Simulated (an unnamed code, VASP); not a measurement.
## Two plane-wave programs on Ti

```
CELL_PARAMETERS angstrom
1.52457 0.88021 7.36813
-1.52457 0.88021 7.36813
0.00000 -1.76042 7.36813
ATOMIC_POSITIONS crystal
Ti 0.00000 0.00000 0.00000
Ti 0.22222 0.22222 0.22222
Ti 0.77778 0.77778 0.77778
```

Alike in both runs: task relaxation of cell and atoms; functional PBEsol; k mesh 6 × 6 × 6; occupations gaussian, width 0.1 eV; no spin polarisation.

|  | VASP | unnamed code |
| --- | --- | --- |
| version | VASP 6.6.1 | unnamed code |
| potentials or method | VASP PAW PBE potentials, release 64 (Ti_sv), cutoff 600 eV | scalar-relativistic, plane waves, PAW |
| valence electrons in the cell | 36 | 36 |

```tsv
	VASP	unnamed code	unnamed code less VASP
gap on the k mesh at the Fermi level, each at its own relaxed structure (eV)	none	none	-
relaxed volume (Å³/atom)	16.76	16.78	+0.020
relaxed cell length with the largest relative difference (Å)	7.168	7.171	+0.0024
```

VASP's potentials were made for PBE, not for PBEsol. A gap of «none» marks a metal or a gap that the smearing closes.

The k mesh is coarse, so the values compare programs but aren't converged. Noted on VASP's run: the volume moved by over 15 %.
